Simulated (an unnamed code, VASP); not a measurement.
La4ZnCu in VASP and in the unnamed code

```xyz
6
Lattice="0.0000 4.2323 4.2323 4.2323 0.0000 4.2323 4.2323 4.2323 0.0000" Properties=species:S:1:pos:R:3 pbc="T T T"
La    3.1735    5.2911    5.2911
La    3.1735    3.1735    3.1735
La    5.2911    3.1735    5.2911
La    5.2911    5.2911    3.1735
Zn    6.3485    6.3485    6.3485
Cu    0.0000    0.0000    0.0000
```

Change from the starting cell: species swapped into the HfTiMo4 type (F-43m, No. 216).

Alike in both runs: task relaxation of cell and atoms; functional PBE; k mesh 4 × 4 × 4; occupations gaussian, width 0.1 eV; no spin polarisation.

|  | VASP | unnamed code |
| --- | --- | --- |
| version | VASP 6.6.1 | unnamed code |
| potentials or method | VASP PAW PBE potentials, release 64 (La, Zn, Cu), cutoff 600 eV | scalar-relativistic, plane waves, PAW |
| valence electrons in the cell | 67 | 75 |

```csv
,VASP,unnamed code,unnamed code less VASP
"gap on the k mesh at the Fermi level, each at its own relaxed structure (eV)",none,none,-
relaxed volume (Å³/atom),31.08,30.93,-0.151
relaxed length of the cell vector where the two differ most in proportion (Å),6.413,6.402,-0.0104
```

A gap of «none» marks a metal or a gap that the smearing closes. VASP's potentials hold 67 valence electrons a cell and the unnamed code's 75, so a difference there can come from the potentials and not from the codes.

Neither program's run includes spin-orbit coupling. Noted on VASP's run: the volume moved by over 15 %.

Time and hardware:

- unnamed code: 30 s of wall time on 1 thread of an AMD EPYC 7B13 (Zen 3), started by `dft run input.yaml --threads 1 --pin off --max-ram 2560MiB --backend cpu --events-out ev --progress --plain --runs-dir out`.

Each run was timed once on a shared host, so it is rough. The unnamed code's time covers its whole relaxation, of 5 steps. The unnamed code was a development build. These times show the scale of the cost.
